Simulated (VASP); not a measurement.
# CmSe2 (C2/m) in VASP: single point with LDA+U

Aim: the single point of CmSe2 with LDA+U.

Program: VASP 6.6.1. These are calculated values, not measurements. Logs are shortened: lines on timing, memory, paths and dates and some standing lists are left out, and cuts for length are marked.

## 1. The cell of the first run

It takes space group C2/m (No. 12, monoclinic). The conventional cell has a = 8.589 Å, b = 4.609 Å, c = 4.650 Å, α = 90.00°, β = 122.63°, γ = 90.00°. Within 3.9 Å of Cm (site symmetry 2/m) lie 8 Se at 2.94 Å. Within 3.9 Å of Se (site symmetry m) lie 4 Cm at 2.94 Å and 6 Se at 3.27 to 3.64 Å.

## 2. Single point, LDA+U, collinear spin

The input, INCAR:

```
PREC = Accurate
ENCUT = 520
EDIFF = 1E-6
ISMEAR = 0
SIGMA = 0.05
LREAL = False
LASPH = True
NELM = 150
ALGO = Normal
ISIF = 2
LWAVE = False
LCHARG = False
ISPIN = 2
MAGMOM = 7.39 0 0
LORBIT = 11
LMAXMIX = 6
LDAU = True
LDAUTYPE = 2
LDAUL = 3 -1
LDAUU = 3.1 0
LDAUJ = 0 0
LDAUPRINT = 1
NBANDS = 26
```

The input, KPOINTS:

```
regular mesh
0
Gamma
  6 6 6
```

The input, POSCAR:

```
CmSe2
1.0
    4.2132465671     -2.3046833375     -0.8321873640
    4.2132465671      2.3046833375     -0.8321873640
   -1.7009408858      0.0000000000      4.3277694019
Cm Se
1 2
Direct
    0.0000000000      0.0000000000      0.0000000000
    0.7512609187      0.7512609187      0.2519119483
    0.2487390813      0.2487390813      0.7480880517
```

Potentials or basis: VASP PAW LDA potentials, release 64 (Cm, Se).

Command:

```sh
$ cat potpaw_LDA.64/Cm/POTCAR potpaw_LDA.64/Se/POTCAR > POTCAR
$ mpirun -np 1 vasp_std > vasp.out
```

OUTCAR:

```text
PREC = Accurate
   ENCUT = 520
   EDIFF = 1E-6
   ISMEAR = 0
   LREAL = False
   LASPH = True
   NELM = 150
   ISIF = 2
   ISPIN = 2
   LORBIT = 11

 ion  position               nearest neighbor table
   1  0.000  0.000  0.000-   2 2.94   2 2.94   3 2.94   3 2.94   2 2.94   3 2.94   3 2.94   2 2.94

   2  0.751  0.751  0.252-   1 2.94   1 2.94   1 2.94   1 2.94
   3  0.249  0.249  0.748-   1 2.94   1 2.94   1 2.94   1 2.94

  LATTYP: Found a base centered monoclinic cell.
 ALAT       =     8.5892915759
 B/A-ratio  =     0.5366410762
 C/A-ratio  =     0.5413753760
 COS(beta)  =    -0.5392023627

  Lattice vectors:

 A1 = (   4.2132465671,  -2.3046833375,  -0.8321873640)
 A2 = (   4.2132465671,   2.3046833375,  -0.8321873640)
 A3 = (  -1.7009408858,   0.0000000000,   4.3277694019)

Analysis of symmetry for initial positions (statically):
=====================================================================
 Subroutine PRICEL returns:
 Original cell was already a primitive cell.

 Routine SETGRP: Setting up the symmetry group for a
 base centered monoclinic supercell.

 Subroutine GETGRP returns: Found  4 space group operations
 (whereof  4 operations were pure point group operations)
 out of a pool of  4 trial point group operations.

The static configuration has the point symmetry C_2h.

Analysis of symmetry for dynamics (positions and initial velocities):
=====================================================================
 Subroutine PRICEL returns:
 Original cell was already a primitive cell.

 Routine SETGRP: Setting up the symmetry group for a
 base centered monoclinic supercell.

 Subroutine GETGRP returns: Found  4 space group operations
 (whereof  4 operations were pure point group operations)
 out of a pool of  4 trial point group operations.

The dynamic configuration has the point symmetry C_2h.

Analysis of structural, dynamic, and magnetic symmetry:
=====================================================================
 Subroutine PRICEL returns:
 Original cell was already a primitive cell.

 Routine SETGRP: Setting up the symmetry group for a
 base centered monoclinic supercell.

 Subroutine GETGRP returns: Found  4 space group operations
 (whereof  4 operations were pure point group operations)
 out of a pool of  4 trial point group operations.

The overall configuration has the point symmetry C_2h.

 Subroutine INISYM returns: Found  4 space group operations
 (whereof  4 operations are pure point group operations),
 and found     1 'primitive' translations

----------------------------------------------------------------------------------------

                                     Primitive cell

  volume of cell :      77.5224

  direct lattice vectors                    reciprocal lattice vectors
     4.213246567 -2.304683338 -0.832187364     0.128661301 -0.216949544  0.050567682
     4.213246567  2.304683338 -0.832187364     0.128661301  0.216949544  0.050567682
    -1.700940886  0.000000000  4.327769402     0.049480598  0.000000000  0.250513249
[... 122 lines left out ...]
 Gauss-broadening in eV      SIGMA  =   0.05
  energy-cutoff  :      520.00
  volume of cell :       77.52
 maximum number of plane-waves:      2104
   NGX = 19   NGY = 19   NGZ = 17

atom =   1  type =  1  l = 3

 onsite density matrix

spin component  1

  0.9890 -0.0008  0.0008  0.0000  0.0000  0.0000  0.0000
 -0.0008  0.9878  0.0014  0.0000  0.0000  0.0000  0.0000
  0.0008  0.0014  0.9881  0.0000  0.0000  0.0000  0.0000
  0.0000  0.0000  0.0000  0.9849 -0.0034 -0.0001 -0.0041
  0.0000  0.0000  0.0000 -0.0034  0.9869 -0.0004 -0.0027
  0.0000  0.0000  0.0000 -0.0001 -0.0004  0.9875  0.0021
  0.0000  0.0000  0.0000 -0.0041 -0.0027  0.0021  0.9844

spin component  2

  0.0130  0.0030 -0.0027  0.0000  0.0000  0.0000  0.0000
  0.0030  0.0152 -0.0032  0.0000  0.0000  0.0000  0.0000
 -0.0027 -0.0032  0.0132  0.0000  0.0000  0.0000  0.0000
  0.0000  0.0000  0.0000  0.0343  0.0175 -0.0040  0.0216
  0.0000  0.0000  0.0000  0.0175  0.0241 -0.0003  0.0144
  0.0000  0.0000  0.0000 -0.0040 -0.0003  0.0177 -0.0050
  0.0000  0.0000  0.0000  0.0216  0.0144 -0.0050  0.0384

 occupancies and eigenvectors

  o =  0.0103  v =  0.0000  0.0000  0.0000  0.0000  0.0000  0.0000  0.0000  0.0000  0.0000  0.0000 -0.6346  0.7234 -0.2629  0.0698      0.0000  0.0000  0.0000  0.0000  0.0000  0.0000  0.0000  0.0000  0.0000  0.0000  0.0000  0.0000  0.0000  0.0000
  o =  0.0104  v =  0.0000  0.0000  0.0000  0.0000  0.0000  0.0000  0.0000 -0.6997 -0.0350 -0.7136  0.0000  0.0000  0.0000  0.0000      0.0000  0.0000  0.0000  0.0000  0.0000  0.0000  0.0000  0.0000  0.0000  0.0000  0.0000  0.0000  0.0000  0.0000
  o =  0.0110  v =  0.0000  0.0000  0.0000  0.0000  0.0000  0.0000  0.0000 -0.5080  0.7266  0.4625  0.0000  0.0000  0.0000  0.0000      0.0000  0.0000  0.0000  0.0000  0.0000  0.0000  0.0000  0.0000  0.0000  0.0000  0.0000  0.0000  0.0000  0.0000
  o =  0.0153  v =  0.0000  0.0000  0.0000  0.0000  0.0000  0.0000  0.0000  0.0000  0.0000  0.0000 -0.4153 -0.2061  0.6071  0.6453      0.0000  0.0000  0.0000  0.0000  0.0000  0.0000  0.0000  0.0000  0.0000  0.0000  0.0000  0.0000  0.0000  0.0000
  o =  0.0191  v =  0.0000  0.0000  0.0000  0.0000  0.0000  0.0000  0.0000  0.0000  0.0000  0.0000  0.2079  0.4912  0.7415 -0.4070      0.0000  0.0000  0.0000  0.0000  0.0000  0.0000  0.0000  0.0000  0.0000  0.0000  0.0000  0.0000  0.0000  0.0000
  o =  0.0199  v =  0.0000  0.0000  0.0000  0.0000  0.0000  0.0000  0.0000 -0.5023 -0.6861  0.5262  0.0000  0.0000  0.0000  0.0000      0.0000  0.0000  0.0000  0.0000  0.0000  0.0000  0.0000  0.0000  0.0000  0.0000  0.0000  0.0000  0.0000  0.0000
  o =  0.0699  v =  0.0000  0.0000  0.0000  0.0000  0.0000  0.0000  0.0000  0.0000  0.0000  0.0000 -0.6177 -0.4393  0.1114 -0.6427      0.0000  0.0000  0.0000  0.0000  0.0000  0.0000  0.0000  0.0000  0.0000  0.0000  0.0000  0.0000  0.0000  0.0000
  o =  0.9782  v =  0.0000  0.0000  0.0000 -0.6181 -0.4389  0.1157 -0.6419  0.0000  0.0000  0.0000  0.0000  0.0000  0.0000  0.0000      0.0000  0.0000  0.0000  0.0000  0.0000  0.0000  0.0000  0.0000  0.0000  0.0000  0.0000  0.0000  0.0000  0.0000
  o =  0.9861  v =  0.3745  0.6861 -0.6237  0.0000  0.0000  0.0000  0.0000  0.0000  0.0000  0.0000  0.0000  0.0000  0.0000  0.0000      0.0000  0.0000  0.0000  0.0000  0.0000  0.0000  0.0000  0.0000  0.0000  0.0000  0.0000  0.0000  0.0000  0.0000
  o =  0.9861  v =  0.0000  0.0000  0.0000  0.3181  0.3667  0.7675 -0.4187  0.0000  0.0000  0.0000  0.0000  0.0000  0.0000  0.0000      0.0000  0.0000  0.0000  0.0000  0.0000  0.0000  0.0000  0.0000  0.0000  0.0000  0.0000  0.0000  0.0000  0.0000
  o =  0.9894  v = -0.3445  0.7275  0.5934  0.0000  0.0000  0.0000  0.0000  0.0000  0.0000  0.0000  0.0000  0.0000  0.0000  0.0000      0.0000  0.0000  0.0000  0.0000  0.0000  0.0000  0.0000  0.0000  0.0000  0.0000  0.0000  0.0000  0.0000  0.0000
  o =  0.9895  v =  0.0000  0.0000  0.0000  0.5978 -0.7919  0.1242 -0.0118  0.0000  0.0000  0.0000  0.0000  0.0000  0.0000  0.0000      0.0000  0.0000  0.0000  0.0000  0.0000  0.0000  0.0000  0.0000  0.0000  0.0000  0.0000  0.0000  0.0000  0.0000
  o =  0.9895  v =  0.8608 -0.0073  0.5088  0.0000  0.0000  0.0000  0.0000  0.0000  0.0000  0.0000  0.0000  0.0000  0.0000  0.0000      0.0000  0.0000  0.0000  0.0000  0.0000  0.0000  0.0000  0.0000  0.0000  0.0000  0.0000  0.0000  0.0000  0.0000
  o =  0.9898  v =  0.0000  0.0000  0.0000 -0.3993 -0.2140  0.6182  0.6423  0.0000  0.0000  0.0000  0.0000  0.0000  0.0000  0.0000      0.0000  0.0000  0.0000  0.0000  0.0000  0.0000  0.0000  0.0000  0.0000  0.0000  0.0000  0.0000  0.0000  0.0000

 number of electron      30.0000001 magnetization       6.7022057

 Free energy of the ion-electron system (eV)
  ---------------------------------------------------
  ext. energy  EPLUGINS =         0.00000000
  ---------------------------------------------------
  free energy    TOTEN  =       -29.61535389 eV

  energy without entropy =      -29.61134625  energy(sigma->0) =      -29.61335007

 E-fermi :   5.5785     XC(G=0): -10.2680

 val. band max:        5.5712696066   @ k =   0.3333   0.3333   0.0000
 cond. band min:       5.5839043745   @ k =   0.3333   0.3333   0.0000
 fundamental gap:      0.0126347680
 Fermi energy:         5.5784577882

 spin component 1

 k-point     1 :       0.0000    0.0000    0.0000
  band No.  band energies     occupation
      1     -45.4909      1.00000
      2     -15.5854      1.00000
      3     -15.5831      1.00000
      4     -15.5811      1.00000
      5      -7.9358      1.00000
      6      -5.5589      1.00000
[... 1385 lines left out ...]
     25      13.2920      0.00000
     26      13.5316      0.00000

 [... further k-points ...]

------------------------ aborting loop because EDIFF is reached ----------------------------------------

  FORCE on cell =-STRESS in cart. coord.  units (eV):
  Direction    XX          YY          ZZ          XY          YZ          ZX
  --------------------------------------------------------------------------------------
  -------------------------------------------------------------------------------------
  Total        0.0926870      0.0992371      0.0578669      0.0000000      0.0000000      0.0104524
  in kB        1.9155882      2.0509597      1.1959500      0.0000000      0.0000000      0.2160220
  external PRESSURE =       1.7208326 kB  Pullay stress =       0.0000000 kB

 VOLUME and BASIS-vectors are now :
 -----------------------------------------------------------------------------
  energy-cutoff  :      520.00
  volume of cell :       77.52
      direct lattice vectors                 reciprocal lattice vectors
     4.213246567 -2.304683338 -0.832187364     0.128661301 -0.216949544  0.050567682
     4.213246567  2.304683338 -0.832187364     0.128661301  0.216949544  0.050567682
    -1.700940886  0.000000000  4.327769402     0.049480598  0.000000000  0.250513249

 POSITION                                       TOTAL-FORCE (eV/Angst)
 -----------------------------------------------------------------------------------
      0.00000      0.00000      0.00000         0.000000      0.000000      0.000000
      5.90201      0.00000     -0.16016        -0.008471      0.000000     -0.007724
      0.82354      0.00000      2.82356         0.008471      0.000000      0.007724
 -----------------------------------------------------------------------------------
    total drift:                               -0.000000      0.000000      0.000000

  FREE ENERGIE OF THE ION-ELECTRON SYSTEM (eV)
  ---------------------------------------------------
  free  energy   TOTEN  =       -29.6153538874 eV

  energy  without entropy=      -29.6113462511  energy(sigma->0) =      -29.61335007

 total charge

# of ion       s       p       d       f       tot
--------------------------------------------------
    1        2.159   6.228   0.728   7.046  16.161
    2        1.472   2.371   0.025   0.000   3.868
    3        1.472   2.371   0.025   0.000   3.868
--------------------------------------------------
tot          5.102  10.969   0.779   7.046  23.897

 magnetization (x)

# of ion       s       p       d       f       tot
--------------------------------------------------
    1        0.018  -0.149   0.094   6.740   6.703
    2       -0.002  -0.096   0.003   0.000  -0.095
    3       -0.002  -0.096   0.003   0.000  -0.095
--------------------------------------------------
tot          0.013  -0.340   0.100   6.740   6.513
```

Wall time 8.6 min (1 thread of Intel Xeon Platinum 8259CL at 2.50GHz (Skylake/Cascade Lake), shared host); peak memory 0.36 GiB.

Results:

| Item | Value |
| --- | --- |
| Free energy | -29.6154 eV |
| Pressure | 0.2 GPa |
| Largest force | 0.011 eV/Å |
| Net moment | 6.70 μB per cell |
| Site moments | Cm +6.70; Se -0.10 μB |
| Valence electrons inside the program's atomic spheres | Cm 16.16; Se 3.87 |

Forces on the atoms (eV/Å):
```
Cm   0.000  0.000  0.000
Se  -0.008  0.000 -0.008
Se   0.008  0.000  0.008
```

Stress tensor (GPa, compression positive):
```
0.19 0.00 0.02
0.00 0.21 0.00
0.02 0.00 0.12
```

Eigenvalues of the final occupation matrices:
| site | spin | trace | eigenvalues |
| --- | --- | --- | --- |
| site 1 f | 1 | 6.91 | 0.98 0.99 0.99 0.99 0.99 0.99 0.99 |
| site 1 f | 2 | 0.16 | 0.01 0.01 0.01 0.02 0.02 0.02 0.07 |

Caveat: the magnetic or orbital state may not be the lowest; spin-orbit coupling is left out, which moves the levels of the heavy elements.
